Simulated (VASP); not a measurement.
# Cu4WS4 (P6/mmm) in VASP: single point with PBE

Aim: the single point of Cu4WS4 with PBE.

Everything below comes from runs of VASP 6.6.1. Logs are shortened: lines on timing, memory, paths and dates and some standing lists are left out, and cuts for length are marked.

## 1. The cell of the first run

The structure is hexagonal, space group P6/mmm (No. 191). The conventional cell has a = 4.814 Å, b = 4.814 Å, c = 9.481 Å, α = 90.00°, β = 90.00°, γ = 120.00°. Within 3.2 Å of Cu (site symmetry mmm) lie 4 Cu at 2.41 Å and 2 W at 2.41 Å. Cu (site symmetry 6/mmm) has 2 S at 1.96 Å within 2.6 Å. W (site symmetry 6/mmm) has 6 Cu at 2.41 Å and 2 S at 2.78 Å within 3.2 Å. Within 2.6 Å of S (site symmetry 6mm) lie 1 Cu at 1.96 Å. Within 3.7 Å of S (site symmetry -6m2) lie 9 S at 2.78 to 3.40 Å and 3 Cu at 2.78 Å.

The cell was generated, and may not be a known phase.

## 2. Single point, PBE, collinear spin

The input, INCAR:

```
PREC = Accurate
ENCUT = 520
EDIFF = 1E-6
ISMEAR = 0
SIGMA = 0.1
LREAL = F
LASPH = T
NELM = 150
ALGO = Normal
ISIF = 2
LWAVE = F
LCHARG = F
ISPIN = 2
MAGMOM = 1 1 1 1 0 0 0 0 0
LORBIT = 11
LMAXMIX = 4
GGA = PE
NBANDS = 55
```

The input, KPOINTS:

```
regular mesh
0
Gamma
  6 6 2
```

The input, POSCAR:

```
Cu4WS4
1.0
    4.8142836300      0.0000000000      0.0000000000
   -2.4071418100      4.1692919200      0.0000000000
    0.0000000000      0.0000000000      9.4810985300
Cu W S
4 1 4
Direct
    0.5000000000      0.0000000000      0.0000000000
    0.0000000000      0.5000000000      0.0000000000
    0.5000000000      0.5000000000      0.0000000000
    0.0000000000      0.0000000000      0.5000000000
    0.0000000000      0.0000000000      0.0000000000
    0.0000000000      0.0000000000      0.2928398700
    0.0000000000      0.0000000000      0.7071601300
    0.3333333300      0.6666666700      0.5000000000
    0.6666666700      0.3333333300      0.5000000000
```

Potentials or basis: VASP PAW PBE potentials, release 64 (Cu, W_sv, S).

Launch:

```bash
cat potpaw_PBE.64/Cu/POTCAR potpaw_PBE.64/W_sv/POTCAR potpaw_PBE.64/S/POTCAR > POTCAR
mpirun -np 1 vasp_std > vasp.out
```

OUTCAR:

```text
PREC = Accurate
   ENCUT = 520
   EDIFF = 1E-6
   ISMEAR = 0
   LREAL = F
   LASPH = T
   NELM = 150
   ISIF = 2
   ISPIN = 2
   LORBIT = 11
   GGA = PE

 ion  position               nearest neighbor table
   1  0.500  0.000  0.000-   3 2.41   3 2.41   2 2.41   2 2.41   5 2.41   5 2.41
   2  0.000  0.500  0.000-   5 2.41   5 2.41   1 2.41   1 2.41   3 2.41   3 2.41
   3  0.500  0.500  0.000-   1 2.41   1 2.41   5 2.41   5 2.41   2 2.41   2 2.41
   4  0.000  0.000  0.500-   6 1.96   7 1.96   8 2.78   9 2.78   8 2.78   9 2.78   9 2.78   8 2.78

   5  0.000  0.000  0.000-   2 2.41   2 2.41   3 2.41   3 2.41   1 2.41   1 2.41   7 2.78   6 2.78

   6  0.000  0.000  0.293-   4 1.96   5 2.78
   7  0.000  0.000  0.707-   4 1.96   5 2.78
   8  0.333  0.667  0.500-   9 2.78   4 2.78   9 2.78   4 2.78   4 2.78   9 2.78
   9  0.667  0.333  0.500-   8 2.78   4 2.78   8 2.78   4 2.78   4 2.78   8 2.78

  LATTYP: Found a hexagonal cell.
 ALAT       =     4.8142836300
 C/A-ratio  =     1.9693684998

  Lattice vectors:

 A1 = (   4.8142836300,   0.0000000000,   0.0000000000)
 A2 = (  -2.4071418100,   4.1692919200,   0.0000000000)
 A3 = (   0.0000000000,   0.0000000000,   9.4810985300)

Analysis of symmetry for initial positions (statically):
=====================================================================
 Subroutine PRICEL returns:
 Original cell was already a primitive cell.

 Routine SETGRP: Setting up the symmetry group for a
 hexagonal supercell.

 Subroutine GETGRP returns: Found 24 space group operations
 (whereof 24 operations were pure point group operations)
 out of a pool of 24 trial point group operations.

The static configuration has the point symmetry D_6h.

Analysis of symmetry for dynamics (positions and initial velocities):
=====================================================================
 Subroutine PRICEL returns:
 Original cell was already a primitive cell.

 Routine SETGRP: Setting up the symmetry group for a
 hexagonal supercell.

 Subroutine GETGRP returns: Found 24 space group operations
 (whereof 24 operations were pure point group operations)
 out of a pool of 24 trial point group operations.

The dynamic configuration has the point symmetry D_6h.

Analysis of structural, dynamic, and magnetic symmetry:
=====================================================================
 Subroutine PRICEL returns:
 Original cell was already a primitive cell.

 Routine SETGRP: Setting up the symmetry group for a
 hexagonal supercell.

 Subroutine GETGRP returns: Found 24 space group operations
 (whereof 24 operations were pure point group operations)
 out of a pool of 24 trial point group operations.

The overall configuration has the point symmetry D_6h.

 Subroutine INISYM returns: Found 24 space group operations
 (whereof 24 operations are pure point group operations),
 and found     1 'primitive' translations

----------------------------------------------------------------------------------------

                                     Primitive cell

  volume of cell :     190.3061

  direct lattice vectors                    reciprocal lattice vectors
     4.814283630  0.000000000  0.000000000     0.207715223  0.119924440  0.000000000
    -2.407141810  4.169291920  0.000000000     0.000000000  0.239848881  0.000000000
     0.000000000  0.000000000  9.481098530     0.000000000  0.000000000  0.105473010

  length of vectors
     4.814283630  4.814283624  9.481098530     0.239848880  0.239848881  0.105473010

  position of ions in fractional coordinates (direct lattice)
     0.500000000  0.000000000  0.000000000
     0.000000000  0.500000000  0.000000000
     0.500000000  0.500000000  0.000000000
     0.000000000  0.000000000  0.500000000
     0.000000000  0.000000000  0.000000000
     0.000000000  0.000000000  0.292839870
     0.000000000  0.000000000  0.707160130
     0.333333330  0.666666670  0.500000000
     0.666666670  0.333333330  0.500000000

  ion indices of the primitive-cell ions
   primitive index   ion index
[... 57 lines left out ...]
   ions per type =               4   1   4
   NGX,Y,Z   is equivalent  to a cutoff of  12.43, 12.43, 12.62 a.u.
   NGXF,Y,Z  is equivalent  to a cutoff of  24.86, 24.86, 25.25 a.u.
 SYSTEM =  unknown system
   PREC   = accura    normal or accurate (medium, high low for compatibility)
   ISTART =      0    job   : 0-new  1-cont  2-samecut
   ICHARG =      2    charge: 1-file 2-atom 10-const
   ISPIN  =      2    spin polarized calculation?
   LNONCOLLINEAR =      F non collinear calculations
   LSORBIT =      F    spin-orbit coupling
   LASPH  =      T    aspherical Exc in radial PAW
   ENCUT  =  520.0 eV  38.22 Ry    6.18 a.u.   8.95  8.95 17.63*2*pi/ulx,y,z
   NELM   =    150;   NELMIN=  2; NELMDL= -5     # of ELM steps
   EDIFF  = 0.1E-05   stopping-criterion for ELM
   LREAL  =      F    real-space projection
   EDIFFG = 0.1E-04   stopping-criterion for IOM
   NSW    =      0    number of steps for IOM
   IBRION =     -1    ionic relax: 0-MD 1-quasi-New 2-CG
   NFREE  =      0    steps in history (QN), initial steepest desc. (CG)
   ISIF   =      2    stress and relaxation
   ISYM   =      2    0-nonsym 1-usesym 2-fastsym
   POTIM  = 0.5000    time-step for ionic-motion
   TEBEG  =    0.0;   TEEND  =   0.0 temperature during run
   PSTRESS=    0.0 pullay stress
   NELECT =      82.0000    total number of electrons
   NUPDOWN=      -1.0000    fix difference up-down
   EMIN   =  10.00;   EMAX   =-10.00  energy-range for DOS
   EFERMI =   0.00;   METHOD = LEGACY
   ISMEAR =     0;   SIGMA  =   0.10  broadening in eV -4-tet -1-fermi 0-gaus
   EFERMI_NEDOS =   21; number of points for ismear=-14 and -15
   IALGO  =     38    algorithm
   IMIX   =      4    mixing-type and parameters
     AMIX     =   0.40;   BMIX     =  1.00
     AMIX_MAG =   1.60;   BMIX_MAG =  1.00
  volume/ion in A,a.u.               =      21.15       142.69
  Fermi-wavevector in a.u.,A,eV,Ry     =   1.236503  2.336652 20.802493  1.528940
  Thomas-Fermi vector in A             =   2.371109
   LORBIT       =     11    0 simple, 1 ext, 2 COOP (PROOUT), +10 PAW based schemes
   GGA     = PE    functional components
   LHFCALC =     F    Hartree Fock is set to
   AEXX    =    0.0000 exact exchange contribution
   IVDW    =     0    specifies the selected vdW correction
   LEPSILON=     F    determine dielectric tensor
   LRPA    =     F    only Hartree local field effects (RPA)
 spin polarized calculation
 Gauss-broadening in eV      SIGMA  =   0.10
  energy-cutoff  :      520.00
  volume of cell :      190.31
 maximum number of plane-waves:      5163
 NGX is ok and might be reduce to    36

 number of electron      82.0000072 magnetization       0.0004916

 number of electron      82.0000072 magnetization      -0.0003155

 Free energy of the ion-electron system (eV)
  ---------------------------------------------------
  ext. energy  EPLUGINS =         0.00000000
  ---------------------------------------------------
  free energy    TOTEN  =       -35.39850655 eV

  energy without entropy =      -35.35079712  energy(sigma->0) =      -35.37465184

 E-fermi :   3.1970     XC(G=0):  -9.4804

 val. band max:        3.1374152721   @ k =   0.3333   0.1667   0.5000
 cond. band min:       3.2169797020   @ k =   0.1667   0.1667   0.5000
 fundamental gap:      0.0795644298
 Fermi energy:         3.1970171571

 spin component 1

 k-point     1 :       0.0000    0.0000    0.0000
  band No.  band energies     occupation
      1     -71.2602      1.00000
      2     -35.5638      1.00000
      3     -35.4178      1.00000
      4     -35.4178      1.00000
      5     -10.6527      1.00000
      6      -8.9368      1.00000
[... 773 lines left out ...]
     52      10.8461      0.00000
     53      10.9236      0.00000
 Fermi energy:         3.1970171571

 spin component 2

 k-point     1 :       0.0000    0.0000    0.0000
  band No.  band energies     occupation
      1     -71.2593      1.00000
      2     -35.5625      1.00000
      3     -35.4165      1.00000
      4     -35.4165      1.00000
      5     -10.6534      1.00000
      6      -8.9372      1.00000
[... 773 lines left out ...]
     52      10.8462      0.00000
     53      10.9231      0.00000
 [bands above 53 left out]

------------------------ aborting loop because EDIFF is reached ----------------------------------------

  FORCE on cell =-STRESS in cart. coord.  units (eV):
  Direction    XX          YY          ZZ          XY          YZ          ZX
  --------------------------------------------------------------------------------------
  -------------------------------------------------------------------------------------
  Total        6.2006330      6.2006329     -6.1653879      0.0000000     -0.0000000      0.0000000
  in kB       52.2028206     52.2028205    -51.9060945      0.0000001     -0.0000000      0.0000000
  external PRESSURE =      17.4998489 kB  Pullay stress =       0.0000000 kB

 VOLUME and BASIS-vectors are now :
 -----------------------------------------------------------------------------
  energy-cutoff  :      520.00
  volume of cell :      190.31
      direct lattice vectors                 reciprocal lattice vectors
     4.814283630  0.000000000  0.000000000     0.207715223  0.119924440  0.000000000
    -2.407141810  4.169291920  0.000000000     0.000000000  0.239848881  0.000000000
     0.000000000  0.000000000  9.481098530     0.000000000  0.000000000  0.105473010

 POSITION                                       TOTAL-FORCE (eV/Angst)
 -----------------------------------------------------------------------------------
      2.40714      0.00000      0.00000        -0.000000     -0.000000     -0.000000
     -1.20357      2.08465      0.00000        -0.000000     -0.000000     -0.000000
      1.20357      2.08465      0.00000        -0.000000     -0.000000     -0.000000
      0.00000      0.00000      4.74055        -0.000000     -0.000000     -0.000000
      0.00000      0.00000      0.00000        -0.000000     -0.000000     -0.000000
      0.00000      0.00000      2.77644        -0.000000      0.000000     -6.179793
      0.00000      0.00000      6.70465        -0.000000     -0.000000      6.179793
     -0.00000      2.77953      4.74055        -0.000000     -0.000000     -0.000000
      2.40714      1.38976      4.74055         0.000000      0.000000     -0.000000
 -----------------------------------------------------------------------------------
    total drift:                                0.000000      0.000000     -0.000000

  FREE ENERGIE OF THE ION-ELECTRON SYSTEM (eV)
  ---------------------------------------------------
  free  energy   TOTEN  =       -35.3985065507 eV

  energy  without entropy=      -35.3507971236  energy(sigma->0) =      -35.37465184

 total charge

# of ion       s       p       d       tot
------------------------------------------
    1        0.550   0.405   9.136  10.091
    2        0.550   0.405   9.136  10.091
    3        0.550   0.405   9.136  10.091
    4        0.480   0.528   9.180  10.188
    5        2.436   6.195   3.320  11.950
    6        1.360   2.267   0.000   3.627
    7        1.360   2.267   0.000   3.627
    8        1.421   2.066   0.000   3.487
    9        1.421   2.066   0.000   3.487
--------------------------------------------------
tot         10.128  16.603  39.909  66.640

 magnetization (x)

# of ion       s       p       d       tot
------------------------------------------
    1       -0.000   0.000   0.000   0.000
    2       -0.000   0.000   0.000   0.000
    3       -0.000   0.000   0.000   0.000
    4       -0.000   0.000  -0.000   0.000
    5        0.000   0.000   0.002   0.002
    6       -0.000  -0.000   0.000  -0.000
    7       -0.000  -0.000   0.000  -0.000
    8       -0.000  -0.000   0.000  -0.001
    9       -0.000  -0.000   0.000  -0.001
--------------------------------------------------
tot         -0.000  -0.001   0.002   0.001
```

Run time: 9.6 min. Hardware: 1 thread of Intel Xeon Platinum 8259CL at 2.50GHz (Skylake/Cascade Lake), shared host; peak memory 0.5 GiB.

What came out:

| Item | Value |
| --- | --- |
| Free energy | -35.3985 eV |
| Pressure | 1.7 GPa |
| Largest force | 6.180 eV/Å |
| Band gap on the k mesh | zero (filled and empty bands overlap) |
| Net moment | 0.00 μB per cell |
| Valence electrons inside the program's atomic spheres | Cu 10.09, 10.19 (each value once); W 11.95; S 3.63, 3.49 (each value once) |

Forces in eV/Å, atoms in the order of the input:
```
Cu   0.000  0.000  0.000
Cu   0.000  0.000  0.000
Cu   0.000  0.000  0.000
Cu   0.000  0.000  0.000
W    0.000  0.000  0.000
S    0.000  0.000 -6.180
S    0.000  0.000  6.180
S    0.000  0.000  0.000
S    0.000  0.000  0.000
```

Caveat: the stress differs along the axes, from -5 to 5 GPa; spin-orbit coupling is left out, which moves the levels of the heavy elements; forces of over 1 eV/Å act on the atoms, so gaps and moduli don't describe the material at rest.

The gap in the log of VASP goes by the Fermi energy; the results here count the filled bands.